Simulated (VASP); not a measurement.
# TiSe2 (P-3m1) in VASP: further runs, part 2 of 2

VASP 6.6.1.

## 4. Single point, LDA

This run uses another cell than the first one, of 22.54 Å³/atom.

INCAR reads:

```
SYSTEM = TiSe2
  PREC = Accurate
  ENCUT = 500
  EDIFF = 1E-6
  ISMEAR = -1
  SIGMA = 0.05
  LREAL = .False.
  LASPH = .True.
  NELM = 120
  ALGO = Normal
  ISIF = 2
  LWAVE = .False.
  LCHARG = .False.
  GGA = CA
  NBANDS = 19
  GGA_COMPAT = .False.
```

KPOINTS reads:

```
regular mesh
0
Gamma
  9 9 5
  0 0 0
```

POSCAR reads:

```
TiSe2
1.0
    3.5825316519      0.0000000000      0.0000000000
   -1.7912658260      3.1025634204      0.0000000000
    0.0000000000      0.0000000000      6.0830090605
Se Ti
2 1
Direct
    0.6666666667      0.3333333333      0.7448000000
    0.3333333333      0.6666666667      0.2552000000
    0.0000000000      0.0000000000      0.0000000000
```

Potentials or basis: VASP PAW LDA potentials, release 64 (Se, Ti_sv).

On the command line:

```console
$ cat potpaw_LDA.64/Se/POTCAR potpaw_LDA.64/Ti_sv/POTCAR > POTCAR
$ mpirun -np 1 vasp_std > vasp.out
```

OUTCAR:

```text
SYSTEM = TiSe2
   PREC = Accurate
   ENCUT = 500
   EDIFF = 1E-6
   ISMEAR = -1
   LREAL = .False.
   LASPH = .True.
   NELM = 120
   ISIF = 2
   GGA = CA

 ion  position               nearest neighbor table
   1  0.667  0.333  0.745-   3 2.59   3 2.59   3 2.59
   2  0.333  0.667  0.255-   3 2.59   3 2.59   3 2.59
   3  0.000  0.000  0.000-   1 2.59   2 2.59   1 2.59   2 2.59   1 2.59   2 2.59

  LATTYP: Found a hexagonal cell.
 ALAT       =     3.5825316519
 C/A-ratio  =     1.6979638009
[... 721 lines left out ...]

  FORCE on cell =-STRESS in cart. coord.  units (eV):
  Direction    XX          YY          ZZ          XY          YZ          ZX
  --------------------------------------------------------------------------------------
  -------------------------------------------------------------------------------------
  Total       -3.2074194     -3.2074194     -2.7802539      0.0000000      0.0000000      0.0000000
  in kB      -76.0041267    -76.0041267    -65.8818633      0.0000000      0.0000000      0.0000000
  external PRESSURE =     -72.6300389 kB  Pullay stress =       0.0000000 kB

 VOLUME and BASIS-vectors are now :
 -----------------------------------------------------------------------------
  energy-cutoff  :      500.00
  volume of cell :       67.61
      direct lattice vectors                 reciprocal lattice vectors
     3.582531652  0.000000000  0.000000000     0.279132216  0.161157060  0.000000000
    -1.791265826  3.102563420  0.000000000     0.000000000  0.322314120  0.000000000
     0.000000000  0.000000000  6.083009061     0.000000000  0.000000000  0.164392325

 POSITION                                       TOTAL-FORCE (eV/Angst)
 -----------------------------------------------------------------------------------
      1.79127      1.03419      4.53063         0.000000      0.000000      0.603958
     -0.00000      2.06838      1.55238        -0.000000     -0.000000     -0.603958
      0.00000      0.00000      0.00000         0.000000      0.000000      0.000000
 -----------------------------------------------------------------------------------
    total drift:                                0.000000     -0.000000     -0.000000

  FREE ENERGIE OF THE ION-ELECTRON SYSTEM (eV)
  ---------------------------------------------------
  free  energy   TOTEN  =       -20.1821796501 eV

  energy  without entropy=      -20.1753242352  energy(sigma->0) =      -20.17875194
```

OSZICAR:

```text
N       E                     dE             d eps       ncg     rms          rms(c)
DAV:   1     0.190994398997E+03    0.19099E+03   -0.11060E+04  1900   0.119E+03
DAV:   2    -0.558117430718E+01   -0.19658E+03   -0.19057E+03  2025   0.311E+02
DAV:   3    -0.228185709884E+02   -0.17237E+02   -0.16824E+02  2612   0.904E+01
DAV:   4    -0.234825490511E+02   -0.66398E+00   -0.66114E+00  2604   0.165E+01
DAV:   5    -0.235042014636E+02   -0.21652E-01   -0.21639E-01  2599   0.260E+00    0.120E+01
DAV:   6    -0.222835691382E+02    0.12206E+01   -0.37744E+01  2055   0.419E+01    0.131E+01
DAV:   7    -0.206115282896E+02    0.16720E+01   -0.31051E+01  2394   0.341E+01    0.519E+00
DAV:   8    -0.202142220035E+02    0.39731E+00   -0.31304E+00  2132   0.124E+01    0.176E+00
DAV:   9    -0.201897755224E+02    0.24446E-01   -0.15111E-01  2174   0.279E+00    0.863E-01
DAV:  10    -0.201822518230E+02    0.75237E-02   -0.60225E-02  2297   0.165E+00    0.247E-01
DAV:  11    -0.201829518914E+02   -0.70007E-03   -0.10170E-02  2293   0.660E-01    0.210E-01
DAV:  12    -0.201821905502E+02    0.76134E-03   -0.33534E-03  2298   0.370E-01    0.375E-02
DAV:  13    -0.201822024040E+02   -0.11854E-04   -0.66900E-05  2170   0.736E-02    0.374E-02
DAV:  14    -0.201821797583E+02    0.22646E-04   -0.15101E-04  2449   0.752E-02    0.604E-03
DAV:  15    -0.201821796501E+02    0.10817E-06   -0.47948E-06  2123   0.180E-02
   1 F= -.20182180E+02 E0= -.20178752E+02  d E =-.685541E-02
```

stdout:

```text
POSCAR found type information on POSCAR SeTi
 POSCAR found :  2 types and       3 ions
 scaLAPACK will be used
 LDA part: xc-table for (Slater(with rela. corr.)+CA(PZ))
 , standard interpolation
 POSCAR, INCAR and KPOINTS ok, starting setup
 FFT: planning ... GRIDC
 FFT: planning ... GRID_SOFT
 FFT: planning ... GRID
 WAVECAR not read
 entering main loop
```

Wall time 93 s (1 thread of Intel Xeon 8259CL, shared host); peak memory 0.19 GiB.

What came out:

```
Free energy            : -20.1822 eV
Pressure               : -7.3 GPa
Largest force          : 0.604 eV/Å
Band gap on the k mesh : zero (bands 12 and 13 overlap by 0.55 eV)
```

Forces on the atoms (eV/Å):
```
Se   0.000  0.000  0.604
Se   0.000  0.000 -0.604
Ti   0.000  0.000  0.000
```

Stress tensor (GPa, compression positive):
```
-7.60  0.00  0.00
 0.00 -7.60  0.00
 0.00  0.00 -6.59
```

Caveat: the cell stands under tension.

## 5. Single point, LDA

This run uses another cell than the first one, of 22.97 Å³/atom.

INCAR reads:

```
SYSTEM = TiSe2
PREC     = Accurate       ! precision mode
ENCUT    = 500            ! plane-wave cutoff, eV
EDIFF    = 1E-6           ! SCF threshold, eV
ISMEAR   = -1             ! smearing method
SIGMA    = 0.05           ! smearing width, eV
LREAL    = .False.        ! projectors in reciprocal space
LASPH    = .True.         ! aspherical terms in the spheres
NELM     = 120            ! most SCF steps
ALGO     = Normal         ! electronic algorithm
ISIF     = 2              ! what is computed and relaxed
LWAVE    = .False.        ! write WAVECAR
LCHARG   = .True.         ! write CHGCAR
GGA      = CA             ! functional
LELF     = .True.         ! ELF
LVHAR    = .True.       
NBANDS   = 19             ! bands
GGA_COMPAT= .False.
```

KPOINTS is that of step 4.

POSCAR reads:

```
TiSe2
1.0
    3.6053509401      0.0000000000      0.0000000000
   -1.8026754700      3.1223255037      0.0000000000
    0.0000000000      0.0000000000      6.1217553858
Se Ti
2 1
Direct
    0.6666666667      0.3333333333      0.7448000000
    0.3333333333      0.6666666667      0.2552000000
    0.0000000000      0.0000000000      0.0000000000
```

On the command line:

```console
$ cat potpaw_LDA.64/Se/POTCAR potpaw_LDA.64/Ti_sv/POTCAR > POTCAR
$ mpirun -np 1 vasp_std > vasp.out
```

Run time: 1.7 min. Hardware: 1 thread of Intel Xeon 8259CL, shared host; peak memory 0.2 GiB.

It converged, with:

* Free energy: -20.1187 eV
* Pressure: -8.4 GPa
* Largest force: 0.764 eV/Å
* Band gap on the k mesh: zero (bands 12 and 13 overlap by 0.52 eV)

Forces in eV/Å, atoms in the order of the input:
```
Se   0.000  0.000  0.764
Se   0.000  0.000 -0.764
Ti   0.000  0.000  0.000
```

Stress tensor (GPa, compression positive):
```
-8.72  0.00  0.00
 0.00 -8.72  0.00
 0.00  0.00 -7.75
```

Levels at points of the mesh, in eV from the Fermi level:
```
           k point  band 9  band 10  band 11  band 12  band 13  band 14  band 15  band 16
(0.00, 0.00, 0.00)   -2.14     0.17     0.42     0.42     0.43     0.43     0.59     3.11
```

Caveat: the cell stands under tension.

## 6. Summary

| cell | gap on the mesh (eV) | pressure (GPa) | largest force (eV/Å) |
| --- | --- | --- | --- |
| a = 3.536, b = 3.536, c = 6.004 Å, angles 90.0, 90.0, 120.0°, 3 atoms | none | -4.6 | 0.25 |
| a = 3.559, b = 3.559, c = 6.044 Å, angles 90.0, 90.0, 120.0°, 3 atoms | none | -6.0 | 0.43 |
| a = 3.583, b = 3.583, c = 6.083 Å, angles 90.0, 90.0, 120.0°, 3 atoms | none | -7.3 | 0.60 |
| a = 3.605, b = 3.605, c = 6.122 Å, angles 90.0, 90.0, 120.0°, 3 atoms | none | -8.4 | 0.76 |

Alike in all rows: task single point; level LDA; potentials or basis VASP PAW LDA potentials, release 64 (Se, Ti_sv); no spin polarisation; k mesh 9 × 9 × 5; cutoff (eV) 500; smearing fermi-dirac 0.05 eV.

Caveats: the cell stands under tension.

Absolute energies hang on the potentials; compare differences alone.
